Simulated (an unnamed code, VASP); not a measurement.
## MgF2 in VASP and in the unnamed code

```
Mg F
1.0
     0.00000    2.50363    2.50363
     2.50363    0.00000    2.50363
     2.50363    2.50363    0.00000
Mg F
1 2
Direct
  0.50000 0.50000 0.50000
  0.25000 0.25000 0.25000
  0.75000 0.75000 0.75000
```

Alike in both runs: functional PBE; k mesh 4 × 4 × 4; occupations gaussian, width 0.15 eV; no spin polarisation.

The unnamed code relaxed the structure, and its values are those at the end. VASP's run is a single point on that final structure, the one shown.

```csv
,VASP,unnamed code
version,VASP 6.6.1,unnamed code
potentials or method,"VASP PAW PBE potentials, release 64 (Mg, F), cutoff 600 eV","scalar-relativistic, plane waves, PAW"
valence electrons in the cell,16,24
```

```csv
,VASP,unnamed code,unnamed code less VASP
gap on the k mesh at the Fermi level (eV),6.11,6.15,+0.040
least direct gap on the mesh (eV),6.74,6.78,+0.037
pressure (GPa),-1.6,-0.5,+1.09
```

VASP's potentials hold 16 valence electrons a cell and the unnamed code's 24, so a difference there can come from the potentials and not from the codes.

The k mesh is coarse, so the values compare programs but aren't converged.

Time and hardware:

|  | VASP | unnamed code |
| --- | --- | --- |
| wall time | not given | 7.8 s |
| run on | 1 core | 1 thread |
| processor | Intel Xeon Platinum 8375C (Ice Lake) | Intel Xeon at 2.5 GHz (Skylake/Cascade Lake) |
| launch command | `mpirun -np 1 vasp_std > vasp.out` | `dft run input.yaml --threads 1 --pin off --max-ram 2560MiB --backend cpu --events-out ev --progress --plain --runs-dir out` |

Each run was timed once on a shared host, so it is rough. The unnamed code's time covers its whole relaxation, of 4 steps. The unnamed code was a development build.
